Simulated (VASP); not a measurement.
**VOsC4N4: single point with PBE**

VOsC4N4:

```xyz
10
Lattice="5.7988 0.0000 0.0000 0.0000 5.7988 0.0000 0.0000 0.0000 5.7988" Properties=species:S:1:pos:R:3 pbc="T T T"
V     0.0000    0.0000    0.0000
Os    2.8994    2.8994    2.8994
C     1.1150    1.1150    1.1150
C     1.1150    4.6838    4.6838
C     4.6838    1.1150    4.6838
C     4.6838    4.6838    1.1150
N     1.8103    1.8103    1.8103
N     1.8103    3.9885    3.9885
N     3.9885    1.8103    3.9885
N     3.9885    3.9885    1.8103
```

```json
{
  "Program": "VASP 6.6.1",
  "Task": "single point",
  "Functional": "PBE",
  "Potentials or basis": "VASP PAW PBE potentials, release 64 (V_sv, Os, C, N)",
  "Cutoff": "520 eV",
  "k mesh": "8 × 8 × 8",
  "Occupations": "gaussian, width 0.1 eV",
  "Spin": "no spin polarisation",
  "Dipole correction": "no",
  "Further INCAR settings": "ALGO = Normal; EDIFF = 1e-06; NBANDS = 40"
}
```

| Item | Value |
| --- | --- |
| Pressure | 0.6 GPa |
| Largest force | 0.167 eV/Å |
| Band gap on the k mesh | zero (an odd number of electrons rules out a gap without spin polarisation) |

Forces on the atoms (eV/Å):
```
V    0.000  0.000  0.000
Os   0.000  0.000  0.000
C   -0.097 -0.097 -0.097
C   -0.097  0.097  0.097
C    0.097 -0.097  0.097
C    0.097  0.097 -0.097
N   -0.019 -0.019 -0.019
N   -0.019  0.019  0.019
N    0.019 -0.019  0.019
N    0.019  0.019 -0.019
```

Levels at points of the mesh, in eV from the Fermi level:
```
           k point  band 25  band 26  band 27  band 28  band 29  band 30  band 31  band 32  band 33  band 34
(0.00, 0.00, 0.00)    -2.03    -2.03    -0.35    -0.35    -0.35     0.74     0.74     1.65     1.65     1.65
(0.50, 0.00, 0.00)    -1.74    -1.16    -0.87    -0.16    -0.16    -0.13     1.33     1.49     1.60     1.60
(0.50, 0.50, 0.00)    -1.60    -1.10    -0.91    -0.15     0.12     0.12     1.30     1.30     1.37     1.61
(0.50, 0.50, 0.50)    -1.88    -1.88    -0.02    -0.02    -0.02     0.75     0.75     1.51     1.51     1.51
```

Run time: 3.1 min on 1 thread of Intel(R) Xeon(R) 6975P-C (Granite Rapids), with other jobs on the host, peak memory 0.49 GiB.

Caveat: spin-orbit coupling is left out, which moves the levels of the heavy elements; an odd number of electrons without spin polarisation forces a metal; a magnetic or distorted state may lie lower; the run has no spin polarisation. With open d or f shells a metallic result of PBE can be an artefact of self-interaction; +U or a hybrid may open a gap.
